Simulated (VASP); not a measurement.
SiO2, 48 atoms in the cell. The structure is tetragonal, space group P4_2/nbc (No. 133). The conventional cell has a = 8.986 Å, b = 8.986 Å, c = 8.071 Å, α = 90.00°, β = 90.00°, γ = 90.00°. Si (site symmetry 1) has 4 O at 1.60 to 1.62 Å within 2.1 Å. O (site symmetry 2) has 2 Si at 1.61 Å within 2.1 Å. O (site symmetry 1) has 2 Si at 1.62 Å within 2.2 Å. O (site symmetry 2) has 2 Si at 1.60 Å within 2.1 Å. 

```yaml
Program: VASP 6.6.1
Task: electric field gradients
Functional: r2SCAN
Potentials_or_basis: VASP PAW PBE potentials, release 64 (Si, O)
Cutoff: 520 eV
k_mesh: 3 × 3 × 3
Occupations: fermi-dirac, width 0.02 eV
Spin: no spin polarisation
Dipole_correction: no
Further_INCAR_settings: LREAL = Auto; ALGO = Normal; EDIFF = 1e-08; NBANDS = 158
```

Potentials or basis: VASP PAW PBE potentials, release 64 (Si, O).

Run with:

```console
$ cat potpaw_PBE.64/Si/POTCAR potpaw_PBE.64/O/POTCAR > POTCAR
$ cp INCAR.step1 INCAR
$ mpirun -np 1 vasp_std > vasp.out
$ cp INCAR.step2 INCAR
$ mpirun -np 1 vasp_std > vasp.out
```

Hardware: 1 × NVIDIA H100 80GB with 1 thread of AMD EPYC 7R13 Processor (Zen 3), with other jobs on the host.

Q: How long does it take, and how much memory?

A: Run time: 8 min on 1 × NVIDIA H100 80GB with 1 thread of AMD EPYC 7R13 Processor (Zen 3), with other jobs on the host, peak memory 1.9 GiB. Counts: k points 6.
